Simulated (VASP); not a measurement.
# Li3SeF (P4/mbm) in VASP: single point with PBE

Aim: the single point of Li3SeF with PBE.

All numbers are computed with VASP 6.6.1; they aren't measurements. Logs are shortened: lines on timing, memory, paths and dates and some standing lists are left out, and cuts for length are marked.

## Step 1: The cell of the first run

Symmetry: P4/mbm, No. 127, tetragonal system. The conventional cell has a = 6.531 Å, b = 6.531 Å, c = 4.618 Å, α = 90.00°, β = 90.00°, γ = 90.00°. Li (site symmetry m2m) has 2 Se at 2.34 Å and 2 F at 3.02 Å within 3.1 Å. Within 3.1 Å of Li (site symmetry 4/m) lie 2 Se at 2.31 Å. Within 3.1 Å of Se (site symmetry 4/m) lie 6 Li at 2.31 to 2.34 Å. Within 4.0 Å of F (site symmetry mmm) lie 12 Li at 3.02 to 3.53 Å and 8 Se at 4.00 Å.

## Step 2: Single point, PBE

File INCAR:

```
SYSTEM = Li3SeF
PREC = Accurate
ENCUT = 520
EDIFF = 1E-7
ISMEAR = 0
SIGMA = 0.1
LREAL = .FALSE.
LASPH = .TRUE.
NELM = 80
ALGO = Normal
ISIF = 2
LWAVE = .FALSE.
LCHARG = .FALSE.
GGA = PE
NBANDS = 33
```

File KPOINTS:

```
Automatic mesh
0
G
  4 4 4
  0 0 0
```

File POSCAR:

```
Li3SeF
1.0
    6.5307654600      0.0000000000      0.0000000000
    0.0000000000      6.5307654600      0.0000000000
    0.0000000000      0.0000000000      4.6179485400
Li Se F
6 2 2
Direct
    0.7894908200      0.2894908200      0.0000000000
    0.7105091800      0.7894908200      0.0000000000
    0.5000000000      0.5000000000      0.5000000000
    0.2105091800      0.7105091800      0.0000000000
    0.2894908200      0.2105091800      0.0000000000
    0.0000000000      0.0000000000      0.5000000000
    0.5000000000      0.5000000000      0.0000000000
    0.0000000000      0.0000000000      0.0000000000
    0.0000000000      0.5000000000      0.5000000000
    0.5000000000      0.0000000000      0.5000000000
```

Potentials or basis: VASP PAW PBE potentials, release 64 (Li_sv, Se, F).

Run with:

```
> cat potpaw_PBE.64/Li_sv/POTCAR potpaw_PBE.64/Se/POTCAR potpaw_PBE.64/F/POTCAR > POTCAR
> mpirun -np 1 vasp_std > vasp.out
```

OUTCAR:

```text
SYSTEM = Li3SeF
   PREC = Accurate
   ENCUT = 520
   EDIFF = 1E-7
   ISMEAR = 0
   LREAL = .FALSE.
   LASPH = .TRUE.
   NELM = 80
   ISIF = 2
   GGA = PE

 ion  position               nearest neighbor table
   1  0.789  0.289  0.000-   7 2.34   8 2.34
   2  0.711  0.789  0.000-   7 2.34   8 2.34
   3  0.500  0.500  0.500-   7 2.31   7 2.31
   4  0.211  0.711  0.000-   7 2.34   8 2.34
   5  0.289  0.211  0.000-   7 2.34   8 2.34
   6  0.000  0.000  0.500-   8 2.31   8 2.31
   7  0.500  0.500  0.000-   3 2.31   3 2.31   1 2.34   4 2.34   5 2.34   2 2.34
   8  0.000  0.000  0.000-   6 2.31   6 2.31   4 2.34   5 2.34   1 2.34   2 2.34
   9  0.000  0.500  0.500-
  10  0.500  0.000  0.500-

  LATTYP: Found a simple tetragonal cell.
 ALAT       =     6.5307654600
 C/A-ratio  =     0.7071067807

  Lattice vectors:

 A1 = (   6.5307654600,   0.0000000000,   0.0000000000)
 A2 = (   0.0000000000,   6.5307654600,   0.0000000000)
 A3 = (   0.0000000000,   0.0000000000,   4.6179485400)

Analysis of symmetry for initial positions (statically):
=====================================================================
 Subroutine PRICEL returns:
 Original cell was already a primitive cell.

 Routine SETGRP: Setting up the symmetry group for a
 simple tetragonal supercell.

 Subroutine GETGRP returns: Found 16 space group operations
 (whereof  8 operations were pure point group operations)
 out of a pool of 16 trial point group operations.

The static configuration has the point symmetry C_4h.
 The point group associated with its full space group is D_4h.

Analysis of symmetry for dynamics (positions and initial velocities):
=====================================================================
 Subroutine PRICEL returns:
 Original cell was already a primitive cell.

 Routine SETGRP: Setting up the symmetry group for a
 simple tetragonal supercell.

 Subroutine GETGRP returns: Found 16 space group operations
 (whereof  8 operations were pure point group operations)
 out of a pool of 16 trial point group operations.

The dynamic configuration has the point symmetry C_4h.
 The point group associated with its full space group is D_4h.

 Subroutine INISYM returns: Found 16 space group operations
 (whereof  8 operations are pure point group operations),
 and found     1 'primitive' translations

----------------------------------------------------------------------------------------

                                     Primitive cell

  volume of cell :     196.9596

  direct lattice vectors                    reciprocal lattice vectors
     6.530765460  0.000000000  0.000000000     0.153121408  0.000000000  0.000000000
     0.000000000  6.530765460  0.000000000     0.000000000  0.153121408  0.000000000
     0.000000000  0.000000000  4.617948540     0.000000000  0.000000000  0.216546371

  length of vectors
     6.530765460  6.530765460  4.617948540     0.153121408  0.153121408  0.216546371

  position of ions in fractional coordinates (direct lattice)
     0.789490820  0.289490820  0.000000000
     0.710509180  0.789490820  0.000000000
     0.500000000  0.500000000  0.500000000
     0.210509180  0.710509180  0.000000000
     0.289490820  0.210509180  0.000000000
     0.000000000  0.000000000  0.500000000
     0.500000000  0.500000000  0.000000000
     0.000000000  0.000000000  0.000000000
     0.000000000  0.500000000  0.500000000
     0.500000000  0.000000000  0.500000000

  ion indices of the primitive-cell ions
   primitive index   ion index
                 1           1
                 2           2
                 3           3
                 4           4
                 5           5
                 6           6
                 7           7
                 8           8
                 9           9
                10          10

----------------------------------------------------------------------------------------

 KPOINTS: Automatic mesh

Automatic generation of k-mesh.
 Grid dimensions read from file:
 generate k-points for:    4    4    4

 Generating k-lattice:

  Cartesian coordinates                     Fractional coordinates (reciprocal lattice)
     0.038280352  0.000000000  0.000000000     0.250000000  0.000000000  0.000000000
     0.000000000  0.038280352  0.000000000     0.000000000  0.250000000  0.000000000
     0.000000000  0.000000000  0.054136593     0.000000000  0.000000000  0.250000000

  Length of vectors
     0.038280352  0.038280352  0.054136593

  Shift w.r.t. Gamma in fractional coordinates (k-lattice)
     0.000000000  0.000000000  0.000000000

 Subroutine IBZKPT returns following result:
 ===========================================

 Found     18 irreducible k-points:

 Following reciprocal coordinates:
            Coordinates               Weight
  0.000000  0.000000  0.000000      1.000000
  0.250000  0.000000  0.000000      4.000000
  0.500000  0.000000  0.000000      2.000000
  0.250000  0.250000  0.000000      4.000000
  0.500000  0.250000  0.000000      4.000000
  0.500000  0.500000  0.000000      1.000000
[... 10 lines left out ...]
  0.500000  0.250000  0.500000      4.000000
  0.500000  0.500000  0.500000      1.000000
   k-points           NKPTS =     18   k-points in BZ     NKDIM =     18   number of bands    NBANDS=     33
   number of dos      NEDOS =    301   number of ions     NIONS =     10
   total plane-waves  NPLWV =  90000
   dimension x,y,z NGX =    50 NGY =   50 NGZ =   36
   dimension x,y,z NGXF=   100 NGYF=  100 NGZF=   72
   ions per type =               6   2   2
   NGX,Y,Z   is equivalent  to a cutoff of  12.73, 12.73, 12.96 a.u.
   NGXF,Y,Z  is equivalent  to a cutoff of  25.46, 25.46, 25.92 a.u.
 SYSTEM =  Li3SeF
   PREC   = accura    normal or accurate (medium, high low for compatibility)
   ISTART =      0    job   : 0-new  1-cont  2-samecut
   ICHARG =      2    charge: 1-file 2-atom 10-const
   ISPIN  =      1    spin polarized calculation?
   LNONCOLLINEAR =      F non collinear calculations
   LSORBIT =      F    spin-orbit coupling
   LASPH  =      T    aspherical Exc in radial PAW
   ENCUT  =  520.0 eV  38.22 Ry    6.18 a.u.  12.14 12.14  8.59*2*pi/ulx,y,z
   NELM   =     80;   NELMIN=  2; NELMDL= -5     # of ELM steps
   EDIFF  = 0.1E-06   stopping-criterion for ELM
   LREAL  =      F    real-space projection
   EDIFFG = 0.1E-05   stopping-criterion for IOM
   NSW    =      0    number of steps for IOM
   IBRION =     -1    ionic relax: 0-MD 1-quasi-New 2-CG
   NFREE  =      0    steps in history (QN), initial steepest desc. (CG)
   ISIF   =      2    stress and relaxation
   ISYM   =      2    0-nonsym 1-usesym 2-fastsym
   POTIM  = 0.5000    time-step for ionic-motion
   TEBEG  =    0.0;   TEEND  =   0.0 temperature during run
   PSTRESS=    0.0 pullay stress
   NELECT =      44.0000    total number of electrons
   NUPDOWN=      -1.0000    fix difference up-down
   EMIN   =  10.00;   EMAX   =-10.00  energy-range for DOS
   EFERMI =   0.00;   METHOD = LEGACY
   ISMEAR =     0;   SIGMA  =   0.10  broadening in eV -4-tet -1-fermi 0-gaus
   EFERMI_NEDOS =   21; number of points for ismear=-14 and -15
   IALGO  =     38    algorithm
   IMIX   =      4    mixing-type and parameters
     AMIX     =   0.40;   BMIX     =  1.00
     AMIX_MAG =   1.60;   BMIX_MAG =  1.00
  volume/ion in A,a.u.               =      19.70       132.91
  Fermi-wavevector in a.u.,A,eV,Ry     =   0.993345  1.877149 13.425326  0.986734
  Thomas-Fermi vector in A             =   2.125220
   LORBIT       =      0    0 simple, 1 ext, 2 COOP (PROOUT), +10 PAW based schemes
   GGA     = PE    functional components
   LHFCALC =     F    Hartree Fock is set to
   AEXX    =    0.0000 exact exchange contribution
   IVDW    =     0    specifies the selected vdW correction
   LEPSILON=     F    determine dielectric tensor
   LRPA    =     F    only Hartree local field effects (RPA)
 non-spin polarized calculation
 Gauss-broadening in eV      SIGMA  =   0.10
  energy-cutoff  :      520.00
  volume of cell :      196.96
 maximum number of plane-waves:      5360
 NGX is ok and might be reduce to    50

 number of electron      43.9999965 magnetization

 Free energy of the ion-electron system (eV)
  ---------------------------------------------------
  ext. energy  EPLUGINS =         0.00000000
  ---------------------------------------------------
  free energy    TOTEN  =       -36.12725367 eV

  energy without entropy =      -36.12725367  energy(sigma->0) =      -36.12725367

 E-fermi :  -0.7836     XC(G=0):  -7.1818

 val. band max:       -1.3531578931   @ k =   0.5000   0.5000   0.5000
 cond. band min:       2.3188018973   @ k =   0.0000   0.0000   0.0000
 fundamental gap:      3.6719597905
 Fermi energy:        -0.7836185590

 k-point     1 :       0.0000    0.0000    0.0000
  band No.  band energies     occupation
      1     -45.8064      2.00000
      2     -45.8027      2.00000
      3     -45.8027      2.00000
      4     -45.7997      2.00000
      5     -45.7660      2.00000
      6     -45.7654      2.00000
[... 25 lines left out ...]
     32       7.8679      0.00000
     33       8.2757      0.00000

 k-point     2 :       0.2500    0.0000    0.0000
  band No.  band energies     occupation
      1     -45.8059      2.00000
      2     -45.8032      2.00000
      3     -45.8023      2.00000
      4     -45.8001      2.00000
      5     -45.7659      2.00000
      6     -45.7655      2.00000
[... 25 lines left out ...]
     32       7.2315      0.00000
     33       7.5455      0.00000
[... 538 lines left out ...]
     32       7.3676      0.00000
     33       7.4254      0.00000

 k-point    18 :       0.5000    0.5000    0.5000
  band No.  band energies     occupation
      1     -45.8028      2.00000
      2     -45.8028      2.00000
      3     -45.8027      2.00000
      4     -45.8027      2.00000
      5     -45.7661      2.00000
      6     -45.7661      2.00000
[... 25 lines left out ...]
     32       6.4771      0.00000
     33       6.7361      0.00000

------------------------ aborting loop because EDIFF is reached ----------------------------------------

  FORCE on cell =-STRESS in cart. coord.  units (eV):
  Direction    XX          YY          ZZ          XY          YZ          ZX
  --------------------------------------------------------------------------------------
  -------------------------------------------------------------------------------------
  Total        1.3459851      1.3459851      1.2956210      0.0000000      0.0000000      0.0000000
  in kB       10.9489776     10.9489776     10.5392885      0.0000000      0.0000000      0.0000000
  external PRESSURE =      10.8124146 kB  Pullay stress =       0.0000000 kB

 VOLUME and BASIS-vectors are now :
 -----------------------------------------------------------------------------
  energy-cutoff  :      520.00
  volume of cell :      196.96
      direct lattice vectors                 reciprocal lattice vectors
     6.530765460  0.000000000  0.000000000     0.153121408  0.000000000  0.000000000
     0.000000000  6.530765460  0.000000000     0.000000000  0.153121408  0.000000000
     0.000000000  0.000000000  4.617948540     0.000000000  0.000000000  0.216546371

 POSITION                                       TOTAL-FORCE (eV/Angst)
 -----------------------------------------------------------------------------------
      5.15598      1.89060      0.00000         0.315243      0.315243      0.000000
      4.64017      5.15598      0.00000        -0.315243      0.315243     -0.000000
      3.26538      3.26538      2.30897         0.000000      0.000000      0.000000
      1.37479      4.64017      0.00000        -0.315243     -0.315243      0.000000
      1.89060      1.37479      0.00000         0.315243     -0.315243      0.000000
      0.00000      0.00000      2.30897         0.000000      0.000000      0.000000
      3.26538      3.26538      0.00000         0.000000      0.000000      0.000000
      0.00000      0.00000      0.00000         0.000000      0.000000      0.000000
      0.00000      3.26538      2.30897         0.000000      0.000000      0.000000
      3.26538      0.00000      2.30897         0.000000      0.000000      0.000000
 -----------------------------------------------------------------------------------
    total drift:                                0.000000     -0.000000      0.000000

  FREE ENERGIE OF THE ION-ELECTRON SYSTEM (eV)
  ---------------------------------------------------
  free  energy   TOTEN  =       -36.1272536666 eV

  energy  without entropy=      -36.1272536666  energy(sigma->0) =      -36.12725367
```

It took 2.4 min on 1 thread of Intel Xeon Platinum 8559C (Emerald Rapids), shared host; peak memory 0.33 GiB.

What came out:

* Free energy: -36.1273 eV
* Largest force: 0.446 eV/Å
* Band gap on the k mesh: 3.67 eV (least direct gap 3.69 eV)

Forces in eV/Å, atoms in the order of the input:
```
Li   0.315  0.315  0.000
Li  -0.315  0.315  0.000
Li   0.000  0.000  0.000
Li  -0.315 -0.315  0.000
Li   0.315 -0.315  0.000
Li   0.000  0.000  0.000
Se   0.000  0.000  0.000
Se   0.000  0.000  0.000
F    0.000  0.000  0.000
F    0.000  0.000  0.000
```

Caveat: the cutoff is under 1.25 times the usual one of these potentials, so pressure, stress and relaxed cells hold a basis-set (Pulay) error.
